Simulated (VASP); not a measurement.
Write the native input for VASP 6.6.1 that does the following.

```
Task                                : relaxation of the atoms
Functional                          : PBE
Potentials or basis                 : VASP PAW PBE potentials, release 64 (Ti_sv, S)
Cutoff                              : 520 eV
k mesh                              : 9 × 7 × 1
Occupations                         : gaussian, width 0.1 eV
Spin                                : no spin polarisation
Dipole correction                   : yes
Atoms held fixed (from 0)           : [0, 1, 2, 3]
Further INCAR settings              : ALGO = Fast; EDIFF = 1e-06; IBRION = 2; EDIFFG = -0.025; NSW = 36
Atoms held along some axes (from 0) : atom 4 along a and b
```

The structure of Ti4S lies in POSCAR:

```
Ti4S
1.0
    2.9075446931      0.0000000000      0.0000000000
    0.0000000000      4.1118891382      0.0000000000
    0.0000000000      0.0000000000     19.6535692527
Ti S
4 1
Selective dynamics
Direct
    0.5000000000      0.5000000000      0.2035253723  F F F
    0.0000000000      0.0000000000      0.2774952618  F F F
    0.5000000000      0.5000000000      0.3439484692  F F F
    0.0000000000      0.0000000000      0.4148645545  F F F
    0.0000000000      0.5000000000      0.4749045394  F F T
```

These files were run (other wordings do the same):

INCAR

```
  ALGO = Fast
  DIPOL = 0.5 0.5 0.343
  EDIFF = 1E-6
  EDIFFG = -0.025
  ENCUT = 520
  GGA = PE
  IBRION = 2
  IDIPOL = 3
  ISIF = 2
  ISMEAR = 0
  LASPH = T
  LCHARG = F
  LDIPOL = T
  LREAL = F
  LWAVE = F
  NELM = 80
  NSW = 36
  PREC = Accurate
  SIGMA = 0.1
```

KPOINTS

```
k-points
0
Gamma
  9 7 1
```

Potentials or basis: VASP PAW PBE potentials, release 64 (Ti_sv, S).

Command:

```bash
$ cat potpaw_PBE.64/Ti_sv/POTCAR potpaw_PBE.64/S/POTCAR > POTCAR
$ mpirun -np 1 vasp_std > vasp.out
```

Results of the run:

The energy gained by relaxing is 36.9 meV/atom and the ionic steps are 6. The band gap on the k mesh is zero (bands 27 and 28 overlap by 0.42 eV).

Run time: 45 min on 1 thread of Oxide Virtual Turin-like Processor (shared host), peak memory 0.39 GiB.
